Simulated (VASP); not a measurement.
# Ti8PN6 (a cell with a defect) in VASP: settings compared

Ti8PN6 (a cell with a defect) is run at these levels: PBE, LDA, PBEsol; tasks: single point.

Program: VASP 6.6.1. These are calculated values, not measurements. Logs are shortened: lines on timing, memory, paths and dates and some standing lists are left out, and cuts for length are marked.

**1. The cell of the first run**

The cell holds a defect, 15 atoms: a = 6.006 Å, b = 6.006 Å, c = 6.006 Å, α = 60.00°, β = 60.00°, γ = 60.00°.

**2. Single point, PBE**

The input, INCAR:

```
SYSTEM = Ti8PN6
ALGO = Normal
EDIFF = 1E-6
ENCUT = 520
GGA = PE
GGA_COMPAT = .FALSE.
ISIF = 2
ISMEAR = 1
LASPH = .TRUE.
LCHARG = .TRUE.
LELF = .TRUE.
LREAL = .FALSE.
LVHAR = .TRUE.
LWAVE = .FALSE.
NBANDS = 78
NELM = 120
PREC = Accurate
SIGMA = 0.1
```

The input, KPOINTS:

```
k-points
0
G
  4 4 4
  0 0 0
```

The input, POSCAR:

```
Ti8PN6
1.0
    0.0000000000      4.2465873500      4.2465873500
    4.2465873500      0.0000000000      4.2465873500
    4.2465873500      4.2465873500      0.0000000000
Ti P N
8 1 6
Direct
    0.0006148466      0.0031422879     -0.0147506680
    0.0006156708      0.0031433476      0.5135188141
   -0.0064465882      0.5052711326      0.0018504270
   -0.0722367103      0.5846401582      0.4950611695
    0.5027143737     -0.0039126712      0.0018618480
    0.5820546703     -0.0697211609      0.4950961388
    0.4969410320      0.4994286765      0.0133557832
    0.4969419739      0.4994296185      0.4927991179
    0.2426546106      0.2451038715      0.5073836524
    0.2419632320      0.7772867312      0.2416380297
    0.2573819658      0.7237463277      0.7606988233
    0.7747490464      0.2444580588      0.2416593409
    0.7212144123      0.2598656071      0.7607228425
    0.7478903030      0.7504262217      0.2197231384
    0.7478903030      0.7504262217      0.7844855705
```

Potentials or basis: VASP PAW PBE potentials, release 64 (Ti_sv, P, N).

Started as:

```sh
$ cat potpaw_PBE.64/Ti_sv/POTCAR potpaw_PBE.64/P/POTCAR potpaw_PBE.64/N/POTCAR > POTCAR
$ mpirun -np 1 vasp_std > vasp.out
```

OUTCAR:

```text
SYSTEM = Ti8PN6
   EDIFF = 1E-6
   ENCUT = 520
   GGA = PE
   ISIF = 2
   ISMEAR = 1
   LASPH = .TRUE.
   LREAL = .FALSE.
   NELM = 120
   PREC = Accurate

 ion  position               nearest neighbor table
   1  0.001  0.003  0.985-  12 2.12  10 2.12  13 2.15  11 2.15  14 2.15   9 2.50   4 2.82   6 2.82
                             2 2.83
   2  0.001  0.003  0.514-  12 2.12  10 2.12  13 2.15  11 2.15  15 2.15   9 2.50   4 2.82   6 2.82
                             1 2.83
   3  0.994  0.505  0.002-  14 1.97  15 1.97  12 2.04  11 2.05
   4  0.928  0.585  0.495-   9 1.97  15 1.99  14 1.99   6 2.08  10 2.18  13 2.28   1 2.82   2 2.82
                             8 2.88   7 2.88
   5  0.503  0.996  0.002-  14 1.97  15 1.97  10 2.04  13 2.05
   6  0.582  0.930  0.495-   9 1.97  15 1.99  14 1.99   4 2.08  12 2.18  11 2.28   1 2.82   2 2.82
                             8 2.88   7 2.88
   7  0.497  0.499  0.013-  13 2.09  11 2.09  15 2.14  12 2.15  10 2.15   9 2.60   8 2.88   6 2.88
                             4 2.88
   8  0.497  0.499  0.493-  13 2.09  11 2.09  14 2.14  12 2.15  10 2.15   9 2.60   7 2.88   6 2.88
                             4 2.88
   9  0.243  0.245  0.507-   6 1.97   4 1.97   2 2.50   1 2.50   7 2.60   8 2.60
  10  0.242  0.777  0.242-   5 2.04   1 2.12   2 2.12   8 2.15   7 2.15   4 2.18
  11  0.257  0.724  0.761-   3 2.05   7 2.09   8 2.09   2 2.15   1 2.15   6 2.28
  12  0.775  0.244  0.242-   3 2.04   1 2.12   2 2.12   8 2.15   7 2.15   6 2.18
  13  0.721  0.260  0.761-   5 2.05   7 2.09   8 2.09   2 2.15   1 2.15   4 2.28
  14  0.748  0.750  0.220-   3 1.97   5 1.97   4 1.99   6 1.99   8 2.14   1 2.15
  15  0.748  0.750  0.784-   3 1.97   5 1.97   4 1.99   6 1.99   7 2.14   2 2.15

  LATTYP: Found a face centered cubic cell.
 ALAT       =     8.4931747000

  Lattice vectors:

 A1 = (   0.0000000000,   4.2465873500,   4.2465873500)
 A2 = (   4.2465873500,   0.0000000000,   4.2465873500)
 A3 = (   4.2465873500,   4.2465873500,   0.0000000000)

Analysis of symmetry for initial positions (statically):
=====================================================================
 Subroutine PRICEL returns:
 Original cell was already a primitive cell.

 Routine SETGRP: Setting up the symmetry group for a
 face centered cubic supercell.

 Subroutine GETGRP returns: Found  2 space group operations
 (whereof  1 operations were pure point group operations)
 out of a pool of 48 trial point group operations.

The static configuration has the point symmetry C_1 .
 The point group associated with its full space group is C_1h.

Analysis of symmetry for dynamics (positions and initial velocities):
=====================================================================
 Subroutine PRICEL returns:
 Original cell was already a primitive cell.

 Routine SETGRP: Setting up the symmetry group for a
 face centered cubic supercell.

 Subroutine GETGRP returns: Found  2 space group operations
 (whereof  1 operations were pure point group operations)
 out of a pool of 48 trial point group operations.

The dynamic configuration has the point symmetry C_1 .
 The point group associated with its full space group is C_1h.

 Subroutine INISYM returns: Found  2 space group operations
 (whereof  1 operations are pure point group operations),
 and found     1 'primitive' translations

----------------------------------------------------------------------------------------

                                     Primitive cell

  volume of cell :     153.1617

  direct lattice vectors                    reciprocal lattice vectors
     0.000000000  4.246587350  4.246587350    -0.117741603  0.117741603  0.117741603
     4.246587350  0.000000000  4.246587350     0.117741603 -0.117741603  0.117741603
     4.246587350  4.246587350  0.000000000     0.117741603  0.117741603 -0.117741603

  length of vectors
     6.005581424  6.005581424  6.005581424     0.203934438  0.203934438  0.203934438

  position of ions in fractional coordinates (direct lattice)
     0.000614847  0.003142288  0.985249332
     0.000615671  0.003143348  0.513518814
     0.993553412  0.505271133  0.001850427
     0.927763290  0.584640158  0.495061169
     0.502714374  0.996087329  0.001861848
     0.582054670  0.930278839  0.495096139
     0.496941032  0.499428677  0.013355783
     0.496941974  0.499429619  0.492799118
     0.242654611  0.245103871  0.507383652
     0.241963232  0.777286731  0.241638030
     0.257381966  0.723746328  0.760698823
     0.774749046  0.244458059  0.241659341
     0.721214412  0.259865607  0.760722843
     0.747890303  0.750426222  0.219723138
     0.747890303  0.750426222  0.784485571

  ion indices of the primitive-cell ions
   primitive index   ion index
                 1           1
                 2           2
                 3           3
                 4           4
                 5           5
                 6           6
                 7           7
                 8           8
                 9           9
                10          10
                11          11
                12          12
                13          13
                14          14
                15          15

----------------------------------------------------------------------------------------

 KPOINTS: k-points

Automatic generation of k-mesh.
 Grid dimensions read from file:
 generate k-points for:    4    4    4

 Generating k-lattice:

  Cartesian coordinates                     Fractional coordinates (reciprocal lattice)
    -0.029435401  0.029435401  0.029435401     0.250000000  0.000000000  0.000000000
     0.029435401 -0.029435401  0.029435401     0.000000000  0.250000000  0.000000000
     0.029435401  0.029435401 -0.029435401     0.000000000  0.000000000  0.250000000

  Length of vectors
     0.050983609  0.050983609  0.050983609

  Shift w.r.t. Gamma in fractional coordinates (k-lattice)
     0.000000000  0.000000000  0.000000000

 Subroutine IBZKPT returns following result:
 ===========================================

 Found     24 irreducible k-points:

 Following reciprocal coordinates:
            Coordinates               Weight
  0.000000  0.000000  0.000000      1.000000
  0.250000  0.000000  0.000000      2.000000
  0.000000  0.250000  0.000000      2.000000
  0.000000  0.000000  0.250000      4.000000
  0.500000  0.000000  0.000000      1.000000
  0.000000  0.500000  0.000000      1.000000
[... 16 lines left out ...]
 -0.250000  0.500000  0.250000      4.000000
  0.250000 -0.250000  0.500000      2.000000
   k-points           NKPTS =     24   k-points in BZ     NKDIM =     24   number of bands    NBANDS=     78
   number of dos      NEDOS =    301   number of ions     NIONS =     15
   total plane-waves  NPLWV = 110592
   dimension x,y,z NGX =    48 NGY =   48 NGZ =   48
   dimension x,y,z NGXF=    96 NGYF=   96 NGZF=   96
   ions per type =               8   1   6
   NGX,Y,Z   is equivalent  to a cutoff of  13.29, 13.29, 13.29 a.u.
   NGXF,Y,Z  is equivalent  to a cutoff of  26.57, 26.57, 26.57 a.u.
 SYSTEM =  Ti8PN6
   PREC   = accura    normal or accurate (medium, high low for compatibility)
   ISTART =      0    job   : 0-new  1-cont  2-samecut
   ICHARG =      2    charge: 1-file 2-atom 10-const
   ISPIN  =      1    spin polarized calculation?
   LNONCOLLINEAR =      F non collinear calculations
   LSORBIT =      F    spin-orbit coupling
   LASPH  =      T    aspherical Exc in radial PAW
   ENCUT  =  520.0 eV  38.22 Ry    6.18 a.u.  11.17 11.17 11.17*2*pi/ulx,y,z
   NELM   =    120;   NELMIN=  2; NELMDL= -5     # of ELM steps
   EDIFF  = 0.1E-05   stopping-criterion for ELM
   LREAL  =      F    real-space projection
   EDIFFG = 0.1E-04   stopping-criterion for IOM
   NSW    =      0    number of steps for IOM
   IBRION =     -1    ionic relax: 0-MD 1-quasi-New 2-CG
   NFREE  =      0    steps in history (QN), initial steepest desc. (CG)
   ISIF   =      2    stress and relaxation
   ISYM   =      2    0-nonsym 1-usesym 2-fastsym
   POTIM  = 0.5000    time-step for ionic-motion
   TEBEG  =    0.0;   TEEND  =   0.0 temperature during run
   PSTRESS=    0.0 pullay stress
   NELECT =     131.0000    total number of electrons
   NUPDOWN=      -1.0000    fix difference up-down
   EMIN   =  10.00;   EMAX   =-10.00  energy-range for DOS
   EFERMI =   0.00;   METHOD = LEGACY
   ISMEAR =     1;   SIGMA  =   0.10  broadening in eV -4-tet -1-fermi 0-gaus
   EFERMI_NEDOS =   21; number of points for ismear=-14 and -15
   IALGO  =     38    algorithm
   IMIX   =      4    mixing-type and parameters
     AMIX     =   0.40;   BMIX     =  1.00
     AMIX_MAG =   1.60;   BMIX_MAG =  1.00
  volume/ion in A,a.u.               =      10.21        68.91
  Fermi-wavevector in a.u.,A,eV,Ry     =   1.553991  2.936617 32.856552  2.414888
  Thomas-Fermi vector in A             =   2.658142
   LORBIT       =      0    0 simple, 1 ext, 2 COOP (PROOUT), +10 PAW based schemes
   GGA     = PE    functional components
   LHFCALC =     F    Hartree Fock is set to
   AEXX    =    0.0000 exact exchange contribution
   IVDW    =     0    specifies the selected vdW correction
   LEPSILON=     F    determine dielectric tensor
   LRPA    =     F    only Hartree local field effects (RPA)
 non-spin polarized calculation
 Methfessel and Paxton  Order N= 1 SIGMA  =   0.10
  energy-cutoff  :      520.00
  volume of cell :      153.16
 maximum number of plane-waves:      4156
 NGX is ok and might be reduce to    48
   NGX = 23   NGY = 23   NGZ = 23

 number of electron     131.0000002 magnetization

 Free energy of the ion-electron system (eV)
  ---------------------------------------------------
  ext. energy  EPLUGINS =         0.00000000
  ---------------------------------------------------
  free energy    TOTEN  =      -134.29871709 eV

  energy without entropy =     -134.29369512  energy(sigma->0) =     -134.29704310

 E-fermi :  11.3332     XC(G=0): -12.8544

 val. band max:       11.3282119935   @ k =   0.0000   0.5000   0.5000
 cond. band min:      11.3391558855   @ k =   0.0000   0.0000   0.0000
 fundamental gap:      0.0109438919
 Fermi energy:        11.3332400307

 k-point     1 :       0.0000    0.0000    0.0000
  band No.  band energies     occupation
      1     -46.1900      2.00000
      2     -46.1457      2.00000
      3     -46.0905      2.00000
      4     -46.0458      2.00000
      5     -45.9386      2.00000
      6     -45.9151      2.00000
[... 69 lines left out ...]
     76      13.2833     -0.00000
     77      13.3316     -0.00000

 k-point     2 :       0.2500    0.0000    0.0000
  band No.  band energies     occupation
      1     -46.1862      2.00000
      2     -46.1446      2.00000
      3     -46.0915      2.00000
      4     -46.0470      2.00000
      5     -45.9371      2.00000
      6     -45.9191      2.00000
[... 69 lines left out ...]
     76      13.3874      0.00000
     77      13.4383      0.00000
[... 1678 lines left out ...]
     76      13.2525     -0.00000
     77      13.3520      0.00000

 k-point    24 :       0.2500   -0.2500    0.5000
  band No.  band energies     occupation
      1     -46.1702      2.00000
      2     -46.1556      2.00000
      3     -46.0811      2.00000
      4     -46.0600      2.00000
      5     -45.9340      2.00000
      6     -45.9239      2.00000
[... 69 lines left out ...]
     76      13.2285     -0.00000
     77      13.3962      0.00000
 [bands above 77 left out]

------------------------ aborting loop because EDIFF is reached ----------------------------------------

  FORCE on cell =-STRESS in cart. coord.  units (eV):
  Direction    XX          YY          ZZ          XY          YZ          ZX
  --------------------------------------------------------------------------------------
  -------------------------------------------------------------------------------------
  Total       34.1151606     34.1151606      4.8922601    -20.4850849      0.0003321     -0.0003321
  in kB      356.8681763    356.8681763     51.1764250   -214.2881572      0.0034740     -0.0034739
  external PRESSURE =     254.9709259 kB  Pullay stress =       0.0000000 kB

 VOLUME and BASIS-vectors are now :
 -----------------------------------------------------------------------------
  energy-cutoff  :      520.00
  volume of cell :      153.16
      direct lattice vectors                 reciprocal lattice vectors
     0.000000000  4.246587350  4.246587350    -0.117741603  0.117741603  0.117741603
     4.246587350  0.000000000  4.246587350     0.117741603 -0.117741603  0.117741603
     4.246587350  4.246587350  0.000000000     0.117741603  0.117741603 -0.117741603

 POSITION                                       TOTAL-FORCE (eV/Angst)
 -----------------------------------------------------------------------------------
      4.19729      4.18656      0.01595         0.007304      0.007357     -0.008914
      2.19405      2.18332      0.01596        -0.007357     -0.007304     -0.008914
      2.15354      4.22707      6.36489        -0.036610      0.036610     -0.002052
      4.58505      6.04215      6.42255        -0.131958      0.131958     -0.036104
      4.23788      2.14273      6.36479         0.035442     -0.035442     -0.001529
      6.05298      4.57421      6.42226         0.115965     -0.115965     -0.034309
      2.17758      2.16702      4.23117         0.013311      0.012235     -0.011696
      4.21359      4.20302      4.23118        -0.012235     -0.013311     -0.011696
      3.19550      3.18510      2.07131         0.015828     -0.015828      0.046077
      4.32695      2.05366      4.32833        -0.004166      0.004166     -0.014470
      6.30383      4.32337      4.16645         0.007509     -0.007509      0.025762
      2.06434      4.31627      4.32815         0.004961     -0.004961     -0.010278
      4.33402      6.29318      4.16624        -0.007033      0.007033      0.029905
      4.11982      4.10905      6.36273         0.005050      0.006013      0.019109
      6.51814      6.50737      6.36273        -0.006013     -0.005050      0.019109
 -----------------------------------------------------------------------------------
    total drift:                                0.001954      0.003016      0.000231

  FREE ENERGIE OF THE ION-ELECTRON SYSTEM (eV)
  ---------------------------------------------------
  free  energy   TOTEN  =      -134.2987170902 eV

  energy  without entropy=     -134.2936951231  energy(sigma->0) =     -134.29704310
```

It took 15 min on 1 thread of Oxide Virtual Turin-like, shared host; peak memory 0.42 GiB.

Results:

* Free energy: -134.2987 eV
* Pressure: 25.5 GPa
* Largest force: 0.190 eV/Å
* Band gap on the k mesh: zero (an odd number of electrons rules out a gap without spin polarisation)

Forces in eV/Å, atoms in the order of the input:
```
Ti   0.007  0.007 -0.009
Ti  -0.007 -0.007 -0.009
Ti  -0.037  0.037 -0.002
Ti  -0.132  0.132 -0.036
Ti   0.035 -0.035 -0.002
Ti   0.116 -0.116 -0.034
Ti   0.013  0.012 -0.012
Ti  -0.012 -0.013 -0.012
P    0.016 -0.016  0.046
N   -0.004  0.004 -0.014
N    0.008 -0.008  0.026
N    0.005 -0.005 -0.010
N   -0.007  0.007  0.030
N    0.005  0.006  0.019
N   -0.006 -0.005  0.019
```

Stress tensor (GPa, compression positive):
```
 35.69 -21.43   0.00
-21.43  35.69   0.00
  0.00   0.00   5.12
```

Caveat: an odd number of electrons without spin polarisation forces a metal; a magnetic or distorted state may lie lower.

(Continued in part 2 of 2.)
